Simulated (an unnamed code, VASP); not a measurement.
## Cd in VASP and in the unnamed code

INCAR

```
PREC = Accurate
ENCUT = 600
EDIFF = 1E-6
ISMEAR = 0
SIGMA = 0.1
LREAL = False
LASPH = True
NELM = 100
ALGO = Normal
ISIF = 3
LWAVE = False
LCHARG = False
GGA = PE
IBRION = 2
NSW = 80
EDIFFG = -0.01
```

Contents of KPOINTS:

```
regular mesh
0
Gamma
  16 16 16
```

POSCAR

```
Cd
1.0
    0.0000000000      2.2501483733      2.2501483733
    2.2501483733      0.0000000000      2.2501483733
    2.2501483733      2.2501483733      0.0000000000
Cd
1
Direct
    0.0000000000      0.0000000000      0.0000000000
```

Input for the unnamed code:

```yaml
crystal:
  lattice:
    - [0.0, 2.2501483733, 2.2501483733]
    - [2.2501483733, 0.0, 2.2501483733]
    - [2.2501483733, 2.2501483733, 0.0]
  atoms:
    - { symbol: Cd, position: [0.0, 0.0, 0.0] }
basis:
  ecutwfc: 420
kpoints:
  mp_grid: { grid: [16, 16, 16] }
hamiltonian:
  xc: pbe
scf:
  occupations: { method: gaussian, width: 0.1 }
output:
  forces: true
  stress: true
  eigenvalues: true
relax:
  adjacent_minimum: "off"
  f_tol: 0.01
  max_steps: 60
  cell: { stress_tol: 0.1 }
```

Alike in both runs: task relaxation of cell and atoms; functional PBE; k mesh 16 × 16 × 16; occupations gaussian, width 0.1 eV; no spin polarisation.

```csv
,VASP,unnamed code
version,VASP 6.6.1,unnamed code
potentials or method,"VASP PAW PBE potentials, release 64 (Cd)","scalar-relativistic, plane waves, PAW"
plane-wave cutoff (eV),600,420
valence electrons in the cell,12,20
```

VASP gave:

* gap on the k mesh at the Fermi level, each at its own relaxed structure (eV): none
* relaxed volume (Å³/atom): 22.96
* relaxed length of the cell vector where the two differ most in proportion (Å): 3.190

Question: What did the unnamed code give for the same quantities?

Answer: gap on the k mesh at the Fermi level, each at its own relaxed structure (eV): none; relaxed volume (Å³/atom): 22.89; relaxed length of the cell vector where the two differ most in proportion (Å): 3.187.

A gap of «none» marks a metal or a gap that the smearing closes. VASP's potentials hold 12 valence electrons a cell and the unnamed code's 20, so a difference there can come from the potentials and not from the codes.

Cost of the runs:

- unnamed code: 23 s of wall time on 1 thread of an Intel Xeon at 2.5 GHz (Skylake/Cascade Lake), started by `dft run input.yaml --threads 1 --pin off --max-ram 2560MiB --backend cpu --events-out ev --progress --plain --runs-dir out`.

Each run was timed once on a shared host, so it is rough. The unnamed code's time covers its whole relaxation, of 3 steps. The unnamed code was a development build. These times show the scale of the cost.
